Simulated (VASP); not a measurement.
MnBr:

```
CELL_PARAMETERS angstrom
3.74234 -0.05082 0.08377
-1.91518 3.26163 0.04069
0.13575 0.15451 6.20225
ATOMIC_POSITIONS crystal
Mn 0.03556 0.02852 0.00532
Br 0.37413 0.71043 0.27123
```

Base run:

- Program: VASP 6.6.1
- Functional: PBE
- Potentials or basis: VASP PAW PBE potentials, release 64 (Mn_pv, Br)
- Cutoff: 400 eV
- k mesh: 6 × 6 × 3, shifted
- Occupations: methfessel-paxton, width 0.0146 eV
- Spin: no spin polarisation
- Hubbard terms: Mn d U = 5.8 eV

Its results: pressure -2.6 GPa; largest force 1.220 eV/Å.

**Question.** The run is repeated on the same cell with these changes: spin from no spin polarisation to collinear spin, ferromagnetic start; further incar settings from ALGO = Normal; EDIFF = 1e-06; NBANDS = 17 to ALGO = Normal; EDIFF = 1e-06; NBANDS = 21. What comes out?

**Answer.** Pressure 0.6 GPa; net moment 5.37 μB per cell; site moments Mn +4.78; Br +0.08 μB; largest force 0.413 eV/Å.

Caveats: the stress differs along the axes, from -6 to -0 GPa (at least some runs); forces of over 1 eV/Å act on the atoms, so gaps and moduli don't describe the material at rest (at least some runs).

Of two timed runs behind this (PBE+U single point; inputs of 2 atoms), the shorter took 86 s of wall time and the longer 6.1 min, on one MPI rank of Intel Xeon (Emerald Rapids). Launch command: `mpirun -np 1 vasp_std > vasp.out`. The hosts were shared, so the times are rough.
